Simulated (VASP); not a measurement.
# HfB2Br in VASP: notebook

HfB2Br is run at these levels: PBE; tasks: single point.

All numbers are computed with VASP 6.6.1; they aren't measurements. Logs are shortened: lines on timing, memory, paths and dates and some standing lists are left out, and cuts for length are marked.

**1. The cell of the first run**

The cell holds a sheet with vacuum, 4 atoms: a = 4.380 Å, b = 4.380 Å, c = 24.965 Å, α = 90.00°, β = 90.00°, γ = 90.00°.

The cell was generated, and may not be a known phase.

**2. Single point, PBE**

Input file INCAR:

```
SYSTEM = HfB2Br
PREC = Accurate ; ENCUT = 420
EDIFF = 1E-6 ; ISMEAR = 0
SIGMA = 0.1 ; LREAL = .False.
LASPH = .True. ; NELM = 120
ALGO = Normal ; ISIF = 2
LWAVE = .False. ; LCHARG = .False.
LDIPOL = .True. ; IDIPOL = 3
DIPOL = 0.5 0.5 0.300 ; GGA = PE
NBANDS = 20 ; GGA_COMPAT = .False.
NELMDL = -8
```

Input file KPOINTS:

```
regular mesh
0
Gamma
  4 4 1
  0 0 0
```

Input file POSCAR:

```
HfB2Br
1.0
    4.3795749313      0.0000000000      0.0000000000
    0.0000000000      4.3795749313      0.0000000000
    0.0000000000      0.0000000000     24.9645178000
Hf B Br
1 2 1
Direct
    0.5000000000      0.5000000000      0.3004263916
    0.0000000000      0.5000000000      0.3386491946
    0.5000000000      0.0000000000      0.2622035885
    0.0000000000      0.0000000000      0.3004263916
```

Potentials or basis: VASP PAW PBE potentials, release 64 (Hf_pv, B, Br).

On the command line:

```sh
> cat potpaw_PBE.64/Hf_pv/POTCAR potpaw_PBE.64/B/POTCAR potpaw_PBE.64/Br/POTCAR > POTCAR
> mpirun -np 1 vasp_std > vasp.out
```

OUTCAR:

```text
SYSTEM = HfB2Br
   PREC = Accurate
   ENCUT = 420
   EDIFF = 1E-6
   ISMEAR = 0
   LREAL = .False.
   LASPH = .True.
   NELM = 120
   ISIF = 2
   GGA = PE
   NELMDL = -8

 ion  position               nearest neighbor table
   1  0.500  0.500  0.300-   2 2.39   2 2.39   3 2.39   3 2.39   4 3.10   4 3.10   4 3.10   4 3.10

   2  0.000  0.500  0.339-   1 2.39   4 2.39   4 2.39   1 2.39
   3  0.500  0.000  0.262-   1 2.39   4 2.39   1 2.39   4 2.39
   4  0.000  0.000  0.300-   2 2.39   2 2.39   3 2.39   3 2.39   1 3.10   1 3.10   1 3.10   1 3.10

  LATTYP: Found a simple tetragonal cell.
 ALAT       =     4.3795749313
 C/A-ratio  =     5.7002147906

  Lattice vectors:

 A1 = (   4.3795749313,   0.0000000000,   0.0000000000)
 A2 = (   0.0000000000,   4.3795749313,   0.0000000000)
 A3 = (   0.0000000000,   0.0000000000,  24.9645178000)

Analysis of symmetry for initial positions (statically):
=====================================================================
 Subroutine PRICEL returns:
 Original cell was already a primitive cell.

 Routine SETGRP: Setting up the symmetry group for a
 simple tetragonal supercell.

 Subroutine GETGRP returns: Found  8 space group operations
 (whereof  4 operations were pure point group operations)
 out of a pool of 16 trial point group operations.

The static configuration has the point symmetry C_2v.
 The point group associated with its full space group is D_2d.

Analysis of symmetry for dynamics (positions and initial velocities):
=====================================================================
 Subroutine PRICEL returns:
 Original cell was already a primitive cell.

 Routine SETGRP: Setting up the symmetry group for a
 simple tetragonal supercell.

 Subroutine GETGRP returns: Found  8 space group operations
 (whereof  4 operations were pure point group operations)
 out of a pool of 16 trial point group operations.

The dynamic configuration has the point symmetry C_2v.
 The point group associated with its full space group is D_2d.

 Subroutine INISYM returns: Found  8 space group operations
 (whereof  4 operations are pure point group operations),
 and found     1 'primitive' translations

----------------------------------------------------------------------------------------

                                     Primitive cell

  volume of cell :     478.8363

  direct lattice vectors                    reciprocal lattice vectors
     4.379574931  0.000000000  0.000000000     0.228332661  0.000000000  0.000000000
     0.000000000  4.379574931  0.000000000     0.000000000  0.228332661  0.000000000
     0.000000000  0.000000000 24.964517800     0.000000000  0.000000000  0.040056852

  length of vectors
     4.379574931  4.379574931 24.964517800     0.228332661  0.228332661  0.040056852

  position of ions in fractional coordinates (direct lattice)
     0.500000000  0.500000000  0.300426392
     0.000000000  0.500000000  0.338649195
     0.500000000  0.000000000  0.262203589
     0.000000000  0.000000000  0.300426392

  ion indices of the primitive-cell ions
   primitive index   ion index
                 1           1
                 2           2
                 3           3
                 4           4

----------------------------------------------------------------------------------------

 KPOINTS: regular mesh

Automatic generation of k-mesh.
 Grid dimensions read from file:
 generate k-points for:    4    4    1

 Generating k-lattice:

  Cartesian coordinates                     Fractional coordinates (reciprocal lattice)
     0.057083165  0.000000000  0.000000000     0.250000000  0.000000000  0.000000000
     0.000000000  0.057083165  0.000000000     0.000000000  0.250000000  0.000000000
     0.000000000  0.000000000  0.040056852     0.000000000  0.000000000  1.000000000

  Length of vectors
     0.057083165  0.057083165  0.040056852

  Shift w.r.t. Gamma in fractional coordinates (k-lattice)
     0.000000000  0.000000000  0.000000000

 Subroutine IBZKPT returns following result:
 ===========================================

 Found      6 irreducible k-points:

 Following reciprocal coordinates:
            Coordinates               Weight
  0.000000  0.000000  0.000000      1.000000
  0.250000  0.000000  0.000000      4.000000
  0.500000  0.000000  0.000000      2.000000
  0.250000  0.250000  0.000000      4.000000
  0.500000  0.250000  0.000000      4.000000
  0.500000  0.500000  0.000000      1.000000
   k-points           NKPTS =      6   k-points in BZ     NKDIM =      6   number of bands    NBANDS=     20
   number of dos      NEDOS =    301   number of ions     NIONS =      4
   total plane-waves  NPLWV = 151200
   dimension x,y,z NGX =    30 NGY =   30 NGZ =  168
   dimension x,y,z NGXF=    60 NGYF=   60 NGZF=  336
   ions per type =               1   2   1
   NGX,Y,Z   is equivalent  to a cutoff of  11.39, 11.39, 11.19 a.u.
   NGXF,Y,Z  is equivalent  to a cutoff of  22.78, 22.78, 22.38 a.u.
 SYSTEM =  HfB2Br
   PREC   = accura    normal or accurate (medium, high low for compatibility)
   ISTART =      0    job   : 0-new  1-cont  2-samecut
   ICHARG =      2    charge: 1-file 2-atom 10-const
   ISPIN  =      1    spin polarized calculation?
   LNONCOLLINEAR =      F non collinear calculations
   LSORBIT =      F    spin-orbit coupling
   LASPH  =      T    aspherical Exc in radial PAW
   ENCUT  =  420.0 eV  30.87 Ry    5.56 a.u.   7.32  7.32 41.72*2*pi/ulx,y,z
   NELM   =    120;   NELMIN=  2; NELMDL= -8     # of ELM steps
   EDIFF  = 0.1E-05   stopping-criterion for ELM
   LREAL  =      F    real-space projection
   EDIFFG = 0.1E-04   stopping-criterion for IOM
   NSW    =      0    number of steps for IOM
   IBRION =     -1    ionic relax: 0-MD 1-quasi-New 2-CG
   NFREE  =      0    steps in history (QN), initial steepest desc. (CG)
   ISIF   =      2    stress and relaxation
   ISYM   =      2    0-nonsym 1-usesym 2-fastsym
   POTIM  = 0.5000    time-step for ionic-motion
   TEBEG  =    0.0;   TEEND  =   0.0 temperature during run
   PSTRESS=    0.0 pullay stress
   NELECT =      23.0000    total number of electrons
   NUPDOWN=      -1.0000    fix difference up-down
   EMIN   =  10.00;   EMAX   =-10.00  energy-range for DOS
   EFERMI =   0.00;   METHOD = LEGACY
[... 25 lines left out ...]

 number of electron      23.0000003 magnetization

 dipolmoment           0.000000      0.000000      0.000009 electrons x Angstroem

 Free energy of the ion-electron system (eV)
  ---------------------------------------------------
  ext. energy  EPLUGINS =         0.00000000
  ---------------------------------------------------
  free energy    TOTEN  =       -18.64906492 eV

  energy without entropy =      -18.61730551  energy(sigma->0) =      -18.63318521

 E-fermi :  -3.3526     XC(G=0):  -2.0573

 val. band max:       -3.8014726999   @ k =   0.2500   0.0000   0.0000
 cond. band min:      -3.3417897915   @ k =   0.2500   0.0000   0.0000
 fundamental gap:      0.4596829084
 Fermi energy:        -3.3525583596

 k-point     1 :       0.0000    0.0000    0.0000
  band No.  band energies     occupation
      1     -34.0983      2.00000
      2     -34.0906      2.00000
      3     -34.0906      2.00000
      4     -20.9427      2.00000
      5     -10.2589      2.00000
      6      -9.6539      2.00000
      7      -9.6539      2.00000
      8      -8.7731      2.00000
      9      -7.3376      2.00000
     10      -4.1994      2.00000
     11      -4.1994      2.00000
     12      -4.0578      2.00000
     13      -3.2731      0.26106
     14      -2.4060      0.00000
     15      -0.2459      0.00000
     16       0.5717      0.00000
     17       0.5717      0.00000
     18       0.8931      0.00000
     19       1.0688      0.00000
     20       1.4721      0.00000

 k-point     2 :       0.2500    0.0000    0.0000
  band No.  band energies     occupation
      1     -34.1012      2.00000
      2     -34.0981      2.00000
      3     -34.0893      2.00000
      4     -20.8416      2.00000
      5     -11.5418      2.00000
      6      -9.8327      2.00000
      7      -9.8162      2.00000
      8      -7.4430      2.00000
      9      -6.2641      2.00000
     10      -4.2166      2.00000
     11      -4.1761      2.00000
     12      -3.8015      2.00000
     13      -3.3418      0.87896
     14      -1.5229      0.00000
     15      -0.4004      0.00000
     16      -0.2072      0.00000
     17       0.3867      0.00000
     18       0.9256      0.00000
     19       1.4446      0.00000
     20       1.6421      0.00000

 k-point     3 :       0.5000    0.0000    0.0000
  band No.  band energies     occupation
      1     -34.1118      2.00000
      2     -34.0978      2.00000
      3     -34.0881      2.00000
      4     -20.7352      2.00000
      5     -12.3476      2.00000
      6      -9.9663      2.00000
      7      -9.6453      2.00000
      8      -6.6796      2.00000
      9      -5.8182      2.00000
     10      -4.5390      2.00000
     11      -4.1047      2.00000
     12      -2.9340      0.00000
     13      -2.3303      0.00000
     14      -1.3833      0.00000
     15      -1.1493      0.00000
     16       0.0767      0.00000
     17       0.2290      0.00000
     18       0.3417      0.00000
     19       0.3792      0.00000
     20       1.9452      0.00000

 k-point     4 :       0.2500    0.2500    0.0000
  band No.  band energies     occupation
      1     -34.1000      2.00000
      2     -34.0989      2.00000
      3     -34.0978      2.00000
      4     -20.7833      2.00000
      5     -11.4471      2.00000
      6     -11.1020      2.00000
      7      -9.1499      2.00000
      8      -6.4436      2.00000
      9      -5.8117      2.00000
     10      -5.1586      2.00000
     11      -4.1081      2.00000
     12      -3.2794      0.30115
     13      -3.2703      0.24469
     14      -1.5730      0.00000
     15      -0.3096      0.00000
     16      -0.1158      0.00000
     17       0.0193      0.00000
     18       0.7646      0.00000
     19       1.4276      0.00000
     20       1.6791      0.00000

 k-point     5 :       0.5000    0.2500    0.0000
  band No.  band energies     occupation
      1     -34.1096      2.00000
      2     -34.0977      2.00000
      3     -34.0976      2.00000
      4     -20.7234      2.00000
      5     -11.9564      2.00000
      6     -10.9638      2.00000
      7      -9.0118      2.00000
      8      -5.9122      2.00000
      9      -5.8714      2.00000
     10      -5.0829      2.00000
     11      -4.3534      2.00000
     12      -3.1703      0.00994
     13      -1.9159      0.00000
     14      -1.5240      0.00000
     15      -1.3628      0.00000
     16      -0.5622      0.00000
     17       0.1016      0.00000
     18       0.8218      0.00000
     19       1.3326      0.00000
     20       1.4854      0.00000

 k-point     6 :       0.5000    0.5000    0.0000
  band No.  band energies     occupation
      1     -34.1073      2.00000
      2     -34.1073      2.00000
      3     -34.0974      2.00000
      4     -20.7115      2.00000
      5     -11.4730      2.00000
      6     -11.4729      2.00000
      7      -8.7033      2.00000
      8      -6.3198      2.00000
      9      -5.6683      2.00000
     10      -5.6683      2.00000
     11      -4.2696      2.00000
     12      -2.8546      0.00000
     13      -1.5473      0.00000
     14      -0.6721      0.00000
     15      -0.6721      0.00000
     16      -0.4065      0.00000
     17      -0.4065      0.00000
     18      -0.0388      0.00000
     19       0.2788      0.00000
     20       1.3786      0.00000

------------------------ aborting loop because EDIFF is reached ----------------------------------------

 vacuum level on the upper side and lower side of the slab       (xc-potential included)        -0.005        -0.005

  FORCE on cell =-STRESS in cart. coord.  units (eV):
  Direction    XX          YY          ZZ          XY          YZ          ZX
  --------------------------------------------------------------------------------------
  -------------------------------------------------------------------------------------
  Total        0.5258153      0.5258153      0.5697067      0.0000000      0.0000000      0.0000000
  in kB        1.7593681      1.7593681      1.9062277      0.0000000      0.0000000      0.0000000
  external PRESSURE =       1.8083213 kB  Pullay stress =       0.0000000 kB

 VOLUME and BASIS-vectors are now :
 -----------------------------------------------------------------------------
  energy-cutoff  :      420.00
  volume of cell :      478.84
      direct lattice vectors                 reciprocal lattice vectors
     4.379574931  0.000000000  0.000000000     0.228332661  0.000000000  0.000000000
     0.000000000  4.379574931  0.000000000     0.000000000  0.228332661  0.000000000
     0.000000000  0.000000000 24.964517800     0.000000000  0.000000000  0.040056852

 POSITION                                       TOTAL-FORCE (eV/Angst)
 -----------------------------------------------------------------------------------
      2.18979      2.18979      7.50000         0.000000      0.000000      0.000000
      0.00000      2.18979      8.45421         0.000000      0.000000      0.311089
      2.18979      0.00000      6.54579         0.000000      0.000000     -0.311089
      0.00000      0.00000      7.50000         0.000000      0.000000      0.000000
 -----------------------------------------------------------------------------------
    total drift:                                0.000000     -0.000000      0.000075

  FREE ENERGIE OF THE ION-ELECTRON SYSTEM (eV)
  ---------------------------------------------------
  free  energy   TOTEN  =       -18.6490649216 eV

  energy  without entropy=      -18.6173055070  energy(sigma->0) =      -18.63318521

 vacuum level on the upper side and lower side of the slab         1.349         1.349
```

Run time: 75 s. Hardware: 1 thread of Intel Xeon (Emerald Rapids), shared host; peak memory 0.39 GiB.

Results:

| Quantity | Value |
| --- | --- |
| Free energy | -18.6491 eV |
| Largest force | 0.311 eV/Å |
| Band gap on the k mesh | zero (an odd number of electrons rules out a gap without spin polarisation) |

Forces on the atoms (eV/Å):
```
Hf   0.000  0.000  0.000
B    0.000  0.000  0.311
B    0.000  0.000 -0.311
Br   0.000  0.000  0.000
```

Caveat: spin-orbit coupling is left out, which moves the levels of the heavy elements; an odd number of electrons without spin polarisation forces a metal; a magnetic or distorted state may lie lower.

**3. Single point, PBE**

This run uses another cell than the first one.

Input file INCAR:

```
ALGO = Normal
DIPOL = 0.5 0.5 0.272
EDIFF = 1E-6
ENCUT = 420
GGA = PE
GGA_COMPAT = False
IDIPOL = 3
ISIF = 2
ISMEAR = 0
LASPH = True
LCHARG = True
LDIPOL = True
LELF = True
LREAL = False
LVACPOTAV = True
LVHAR = True
LWAVE = False
NBANDS = 20
NELM = 120
NELMDL = -8
PREC = Accurate
SIGMA = 0.1
```

Input file KPOINTS:

```
k-points
0
Gamma
  10 10 1
```

Input file POSCAR:

```
HfB2Br
1.0
    4.3269881448      0.0000000000      0.0000000000
    0.0000000000      4.3269881448      0.0000000000
    0.0000000000      0.0000000000     27.6168553884
Hf B Br
1 2 1
Direct
    0.5000000000      0.5000000000      0.2715732800
    0.0000000000      0.5000000000      0.3101995882
    0.5000000000      0.0000000000      0.2329469718
    0.0000000000      0.0000000000      0.2715732800
```

Potentials or basis: VASP PAW PBE potentials, release 64 (Hf_pv, B, Br).

On the command line:

```sh
> cat potpaw_PBE.64/Hf_pv/POTCAR potpaw_PBE.64/B/POTCAR potpaw_PBE.64/Br/POTCAR > POTCAR
> mpirun -np 1 vasp_std > vasp.out
```

It took 5 min on 1 thread of Intel Xeon 8481C, shared host; peak memory 0.51 GiB.

It converged, with:

* Free energy: -18.6890 eV
* Band gap on the k mesh: zero (an odd number of electrons rules out a gap without spin polarisation)

Forces in eV/Å, atoms in the order of the input:
```
Hf   0.000  0.000  0.000
B    0.000  0.000 -0.003
B    0.000  0.000  0.003
Br   0.000  0.000  0.000
```

Levels at points of the mesh, in eV from the Fermi level:
| k point | band 8 | band 9 | band 10 | band 11 | band 12 | band 13 | band 14 | band 15 |
| --- | --- | --- | --- | --- | --- | --- | --- | --- |
| (0.00, 0.00, 0.00) | -5.18 | -3.65 | -0.75 | -0.75 | -0.61 | 0.05 | 1.09 | 3.33 |
| (0.50, 0.00, 0.00) | -3.08 | -2.39 | -1.03 | -0.59 | 0.66 | 1.30 | 2.05 | 2.63 |
| (0.50, 0.50, 0.00) | -2.64 | -2.33 | -2.33 | -0.56 | 0.79 | 2.01 | 2.52 | 2.52 |

Caveat: spin-orbit coupling is left out, which moves the levels of the heavy elements; an odd number of electrons without spin polarisation forces a metal; a magnetic or distorted state may lie lower.

**4. Single point, PBE**

This run uses another cell than the first one.

Input file INCAR:

```
SYSTEM = HfB2Br
PREC     = Accurate       ! precision mode
ENCUT    = 420            ! plane-wave cutoff, eV
EDIFF    = 1E-6           ! SCF threshold, eV
ISMEAR   = 0              ! smearing method
SIGMA    = 0.1            ! smearing width, eV
LREAL    = .False.        ! projectors in reciprocal space
LASPH    = .True.         ! aspherical terms in the spheres
NELM     = 120            ! most SCF steps
ALGO     = Normal         ! electronic algorithm
ISIF     = 2              ! what is computed and relaxed
LWAVE    = .False.        ! write WAVECAR
LCHARG   = .False.        ! write CHGCAR
LDIPOL   = .True.       
IDIPOL   = 3            
DIPOL    = 0.5 0.5 0.500
GGA      = PE             ! functional
NBANDS   = 20             ! bands
GGA_COMPAT= .False.      
NELMDL   = -8
```

Input file KPOINTS:

```
Automatic mesh
0
Gamma
  4 4 1
  0 0 0
```

Input file POSCAR:

```
HfB2Br
1.0
    5.0130080000      0.0000000000      0.0000000000
    0.0000000000      5.0130080000      0.0000000000
    0.0000000000      0.0000000000     15.0000000000
Hf B Br
1 2 1
Direct
    0.5000000000      0.5000000000      0.5000000000
    0.0000000000      0.5000000000      0.5194086300
    0.5000000000      0.0000000000      0.4805913700
    0.0000000000      0.0000000000      0.5000000000
```

On the command line:

```sh
> cat potpaw_PBE.64/Hf_pv/POTCAR potpaw_PBE.64/B/POTCAR potpaw_PBE.64/Br/POTCAR > POTCAR
> mpirun -np 1 vasp_std > vasp.out
```

It used 82 s of CPU time on 1 thread of Intel Xeon 8481C, on a shared host.

Results (log left out):

```yaml
Free_energy: -17.1461 eV
Largest_force: 0.529 eV/Å
Band_gap_on_the_k_mesh: zero (an odd number of electrons rules out a gap without spin polarisation)
```

Forces on the atoms (eV/Å):
```
Hf   0.000  0.000  0.000
B    0.000  0.000  0.529
B    0.000  0.000 -0.529
Br   0.000  0.000  0.000
```

Levels at points of the mesh, in eV from the Fermi level:
```tsv
k point	band 9	band 10	band 11	band 12	band 13	band 14	band 15	band 16
(0.00, 0.00, 0.00)	-3.96	0.28	0.28	0.35	0.65	1.03	1.65	1.80
(0.50, 0.00, 0.00)	-2.31	-1.06	-0.16	-0.05	0.11	0.86	1.48	1.49
(0.50, 0.50, 0.00)	-1.48	-1.16	-1.16	-0.29	-0.01	-0.01	0.87	1.66
```

Caveat: spin-orbit coupling is left out, which moves the levels of the heavy elements; an odd number of electrons without spin polarisation forces a metal; a magnetic or distorted state may lie lower.

**5. Summary**

| cell | k mesh | gap on the mesh (eV) | largest force (eV/Å) |
| --- | --- | --- | --- |
| a = 4.380, b = 4.380, c = 24.965 Å, 4 atoms, atomic positions A | 4 × 4 × 1 | none | 0.31 |
| a = 4.327, b = 4.327, c = 27.617 Å, 4 atoms, atomic positions B | 10 × 10 × 1 | none | - |
| a = 5.013, b = 5.013, c = 15.000 Å, 4 atoms, atomic positions C | 4 × 4 × 1 | none | 0.53 |

Alike in all rows: task single point; level PBE; potentials or basis VASP PAW PBE potentials, release 64 (Hf_pv, B, Br); no spin polarisation; cutoff (eV) 420; smearing gaussian 0.1 eV.

Caveats: spin-orbit coupling is left out, which moves the levels of the heavy elements; an odd number of electrons without spin polarisation forces a metal; a magnetic or distorted state may lie lower.

Absolute energies hang on the potentials; compare differences alone.

The gap in the log of VASP goes by the Fermi energy; the results here count the filled bands.